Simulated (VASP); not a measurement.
# Pd (Fm-3m) in VASP: a series of runs

Pd is run at these levels: PBE; tasks: relaxation of cell and atoms, single point.

All numbers are computed with VASP 6.6.1; they aren't measurements. Logs are shortened: lines on timing, memory, paths and dates and some standing lists are left out, and cuts for length are marked.

## Step 1: The cell of the first run

It takes space group Fm-3m (No. 225, cubic). Conventional cell: a = 3.942 Å, b = 3.942 Å, c = 3.942 Å, α = 90.00°, β = 90.00°, γ = 90.00°. Within 3.7 Å of Pd (site symmetry m-3m) lie 12 Pd at 2.79 Å.

## Step 2: Relaxation of cell and atoms, PBE

INCAR

```
ALGO = Normal
EDIFF = 1E-7
EDIFFG = -0.001
ENCUT = 500
GGA = PE
GGA_COMPAT = False
IBRION = 2
ISIF = 3
ISMEAR = -1
LASPH = True
LCHARG = False
LREAL = False
LWAVE = False
NELM = 120
NELMIN = 4
NSW = 80
PREC = Accurate
SIGMA = 0.15
```

KPOINTS

```
k-points
0
Gamma
  18 18 18
```

POSCAR

```
Pd
1.0
    0.0000000000      1.9710715099      1.9710715099
    1.9710715099      0.0000000000      1.9710715099
    1.9710715099      1.9710715099      0.0000000000
Pd
1
Direct
    0.0000000000      0.0000000000      0.0000000000
```

Potentials or basis: VASP PAW PBE potentials, release 64 (Pd).

On the command line:

```sh
> cat potpaw_PBE.64/Pd/POTCAR > POTCAR
> mpirun -np 1 vasp_std > vasp.out
```

OUTCAR:

```text
EDIFF = 1E-7
   EDIFFG = -0.001
   ENCUT = 500
   GGA = PE
   IBRION = 2
   ISIF = 3
   ISMEAR = -1
   LASPH = True
   LREAL = False
   NELM = 120
   NELMIN = 4
   NSW = 80
   PREC = Accurate

 ion  position               nearest neighbor table
   1  0.000  0.000  0.000-

  LATTYP: Found a face centered cubic cell.
 ALAT       =     3.9421430198

  Lattice vectors:

 A1 = (   0.0000000000,   1.9710715099,   1.9710715099)
 A2 = (   1.9710715099,   0.0000000000,   1.9710715099)
 A3 = (   1.9710715099,   1.9710715099,   0.0000000000)

Analysis of symmetry for initial positions (statically):
=====================================================================
 Subroutine PRICEL returns:
 Original cell was already a primitive cell.

 Routine SETGRP: Setting up the symmetry group for a
 face centered cubic supercell.

 Subroutine GETGRP returns: Found 48 space group operations
 (whereof 48 operations were pure point group operations)
 out of a pool of 48 trial point group operations.

The static configuration has the point symmetry O_h .

Analysis of symmetry for dynamics (positions and initial velocities):
=====================================================================
 Subroutine PRICEL returns:
 Original cell was already a primitive cell.

 Routine SETGRP: Setting up the symmetry group for a
 face centered cubic supercell.

 Subroutine GETGRP returns: Found 48 space group operations
 (whereof 48 operations were pure point group operations)
 out of a pool of 48 trial point group operations.

The dynamic configuration has the point symmetry O_h .

 Subroutine INISYM returns: Found 48 space group operations
 (whereof 48 operations are pure point group operations),
 and found     1 'primitive' translations

----------------------------------------------------------------------------------------

                                     Primitive cell

  volume of cell :      15.3157

  direct lattice vectors                    reciprocal lattice vectors
     0.000000000  1.971071510  1.971071510    -0.253669132  0.253669132  0.253669132
     1.971071510  0.000000000  1.971071510     0.253669132 -0.253669132  0.253669132
     1.971071510  1.971071510  0.000000000     0.253669132  0.253669132 -0.253669132

  length of vectors
     2.787516062  2.787516062  2.787516062     0.439367826  0.439367826  0.439367826

  position of ions in fractional coordinates (direct lattice)
     0.000000000  0.000000000  0.000000000

[... 92 lines left out ...]
   IALGO  =     38    algorithm
   IMIX   =      4    mixing-type and parameters
     AMIX     =   0.40;   BMIX     =  1.00
     AMIX_MAG =   1.60;   BMIX_MAG =  1.00
  volume/ion in A,a.u.               =      15.32       103.36
  Fermi-wavevector in a.u.,A,eV,Ry     =   1.420242  2.683869 27.444152  2.017088
  Thomas-Fermi vector in A             =   2.541178
   LORBIT       =      0    0 simple, 1 ext, 2 COOP (PROOUT), +10 PAW based schemes
   GGA     = PE    functional components
   LHFCALC =     F    Hartree Fock is set to
   AEXX    =    0.0000 exact exchange contribution
   IVDW    =     0    specifies the selected vdW correction
   LEPSILON=     F    determine dielectric tensor
   LRPA    =     F    only Hartree local field effects (RPA)
 conjugate gradient relaxation of ions
 non-spin polarized calculation
  energy-cutoff  :      500.00
  volume of cell :       15.32
 maximum number of plane-waves:       397
   NGX = 11   NGY = 11   NGZ = 11

--------------------------------------- Ionic step        1  -------------------------------------------

 number of electron      10.0000000 magnetization

 number of electron       9.9999995 magnetization

 Free energy of the ion-electron system (eV)
  ---------------------------------------------------
  ext. energy  EPLUGINS =         0.00000000
  ---------------------------------------------------
  free energy    TOTEN  =        -5.29185251 eV

  energy without entropy =       -5.16930668  energy(sigma->0) =       -5.23057959

------------------------ aborting loop because EDIFF is reached ----------------------------------------

  FORCE on cell =-STRESS in cart. coord.  units (eV):
  Direction    XX          YY          ZZ          XY          YZ          ZX
  --------------------------------------------------------------------------------------
  -------------------------------------------------------------------------------------
  Total        0.0479631      0.0479631      0.0479631      0.0000000      0.0000000      0.0000000
  in kB        5.0174202      5.0174202      5.0174202      0.0000000      0.0000000      0.0000000
  external PRESSURE =       5.0174202 kB  Pullay stress =       0.0000000 kB
[... 57 lines left out ...]
--------------------------------------- Ionic step        3  -------------------------------------------

 number of electron       9.9999995 magnetization

 Free energy of the ion-electron system (eV)
  ---------------------------------------------------
  ext. energy  EPLUGINS =         0.00000000
  ---------------------------------------------------
  free energy    TOTEN  =        -5.29192213 eV

  energy without entropy =       -5.16906264  energy(sigma->0) =       -5.23049239

 E-fermi :   9.1730     XC(G=0): -12.9337

 val. band max:        9.1719028660   @ k =   0.4444   0.3889   0.0000
 cond. band min:       9.1833375355   @ k =   0.5000   0.2778   0.0000
 fundamental gap:      0.0114346695
 Fermi energy:         9.1729887666

 k-point     1 :       0.0000    0.0000    0.0000
  band No.  band energies     occupation
      1       2.2831      2.00000
      2       6.4549      2.00000
      3       6.4549      2.00000
      4       6.4549      2.00000
      5       7.9567      1.99940
      6       7.9567      1.99940
      7      26.2811      0.00000
      8      30.8222      0.00000
      9      30.8222      0.00000
[... 265 lines left out ...]
 k-point    24 :      -0.2222    0.0556    0.0000
  band No.  band energies     occupation
      1       3.9522      2.00000
      2       6.2504      2.00000
      3       6.7602      2.00000
      4       6.7916      2.00000
      5       7.8508      1.99970
      6       8.3423      1.99216
      7      23.7028      0.00000
      8      27.2071      0.00000
      9      30.8344      0.00000

 [... further k-points ...]

------------------------ aborting loop because EDIFF is reached ----------------------------------------

  FORCE on cell =-STRESS in cart. coord.  units (eV):
  Direction    XX          YY          ZZ          XY          YZ          ZX
  --------------------------------------------------------------------------------------
  -------------------------------------------------------------------------------------
  Total        0.0005820      0.0005820      0.0005820      0.0000000      0.0000000      0.0000000
  in kB        0.0606997      0.0606997      0.0606997      0.0000000      0.0000000      0.0000000
  external PRESSURE =       0.0606997 kB  Pullay stress =       0.0000000 kB
[... 16 lines left out ...]
  FREE ENERGIE OF THE ION-ELECTRON SYSTEM (eV)
  ---------------------------------------------------
  free  energy   TOTEN  =        -5.2919221309 eV

  energy  without entropy=       -5.1690626428  energy(sigma->0) =       -5.23049239

 reached required accuracy - stopping structural energy minimisation
```

OSZICAR:

```text
N       E                     dE             d eps       ncg     rms          rms(c)
DAV:   1     0.371222082465E+02    0.37122E+02   -0.51778E+03  3558   0.100E+03
DAV:   2    -0.518485821803E+01   -0.42307E+02   -0.41098E+02  3797   0.188E+02
[... 19 lines left out ...]
   2 F= -.52917988E+01 E0= -.52301567E+01  d E =0.537163E-04
       N       E                     dE             d eps       ncg     rms          rms(c)
DAV:   1    -0.529399847914E+01   -0.21997E-02   -0.40666E-02  3562   0.226E+00    0.305E-01
DAV:   2    -0.529191747351E+01    0.20810E-02   -0.10967E-02  3544   0.951E-01    0.748E-02
DAV:   3    -0.529191520990E+01    0.22636E-05   -0.37385E-05  3840   0.513E-02    0.455E-02
DAV:   4    -0.529192219198E+01   -0.69821E-05   -0.21632E-05  3915   0.393E-02    0.306E-03
DAV:   5    -0.529192213087E+01    0.61109E-07   -0.17313E-07  3757   0.382E-03
   3 F= -.52919221E+01 E0= -.52304924E+01  d E =-.696218E-04
```

CONTCAR:

```text
Pd
   1.00000000000000
    -0.0000000000000000    1.9730063939268916    1.9730063939268916
     1.9730063939268916    0.0000000000000000    1.9730063939268916
     1.9730063939268916    1.9730063939268916    0.0000000000000000
  Pd
     1
Direct
     0.0000000000000000    0.0000000000000000    0.0000000000000000

  0.00000000E+00  0.00000000E+00  0.00000000E+00
```

Run time: 35 s. Hardware: 1 thread of Intel Xeon 8481C, shared host; peak memory 0.15 GiB.

What came out:

| Quantity | Value |
| --- | --- |
| Free energy | -5.2919 eV |
| Relaxed volume | 15.36 Å³/atom |
| Relaxed cell | a = 2.790 Å, b = 2.790 Å, c = 2.790 Å, α = 60.00°, β = 60.00°, γ = 60.00° |
| Space group after relaxing (to 0.1 Å) | Fm-3m (No. 225) |
| Energy gained by relaxing | 0.1 meV/atom |
| Ionic steps | 3 |
| Pressure after relaxing | 0.0 GPa |
| Band gap on the k mesh | zero (bands 5 and 6 overlap by 1.48 eV) |

Final structure:
```
CELL_PARAMETERS angstrom
0.00000 1.97301 1.97301
1.97301 0.00000 1.97301
1.97301 1.97301 0.00000
ATOMIC_POSITIONS crystal
Pd 0.00000 0.00000 0.00000
```

Levels at points of the mesh, in eV from the Fermi level:
```tsv
k point	band 1	band 2	band 3	band 4	band 5	band 6	band 7	band 8	band 9
(0.00, 0.00, 0.00)	-6.89	-2.72	-2.72	-2.72	-1.22	-1.22	17.11	21.65	21.65
(0.50, 0.00, 0.00)	-5.04	-2.76	-2.76	-0.09	-0.09	1.04	6.95	16.45	20.65
(0.50, 0.50, 0.00)	-5.12	-4.84	-0.12	0.21	0.21	3.29	10.30	12.93	12.93
```

## Step 3: Single point, PBE

This run uses another cell than the first one, of 15.38 Å³/atom.

INCAR

```
PREC = Accurate
ENCUT = 500
EDIFF = 1E-6
ISMEAR = -1
SIGMA = 0.15
LREAL = False
LASPH = True
NELM = 120
ALGO = Normal
ISIF = 2
LWAVE = False
LCHARG = False
GGA = PE
NBANDS = 11
GGA_COMPAT = False
```

KPOINTS

```
Automatic mesh
0
Gamma
  18 18 18
```

POSCAR

```
Pd
1.0
    0.0000000000      1.9740140057      1.9740140057
    1.9740140057      0.0000000000      1.9740140057
    1.9740140057      1.9740140057      0.0000000000
Pd
1
Direct
    0.0000000000      0.0000000000      0.0000000000
```

Potentials or basis: VASP PAW PBE potentials, release 64 (Pd).

On the command line:

```sh
> cat potpaw_PBE.64/Pd/POTCAR > POTCAR
> mpirun -np 1 vasp_std > vasp.out
```

It took 19 s on 1 thread of Intel Xeon (Emerald Rapids), shared host; peak memory 0.15 GiB.

Results (log left out):

```yaml
Free_energy: -5.2919 eV
Pressure: -0.2 GPa
Band_gap_on_the_k_mesh: zero (bands 5 and 6 overlap by 1.48 eV)
```

Levels at points of the mesh, in eV from the Fermi level:
| k point | band 1 | band 2 | band 3 | band 4 | band 5 | band 6 | band 7 | band 8 | band 9 | band 10 |
| --- | --- | --- | --- | --- | --- | --- | --- | --- | --- | --- |
| (0.00, 0.00, 0.00) | -6.88 | -2.71 | -2.71 | -2.71 | -1.21 | -1.21 | 17.11 | 21.64 | 21.64 | 21.64 |
| (0.50, 0.00, 0.00) | -5.03 | -2.76 | -2.76 | -0.09 | -0.09 | 1.05 | 6.93 | 16.45 | 20.63 | 20.63 |
| (0.50, 0.50, 0.00) | -5.11 | -4.83 | -0.12 | 0.21 | 0.21 | 3.30 | 10.28 | 12.92 | 12.92 | 20.90 |
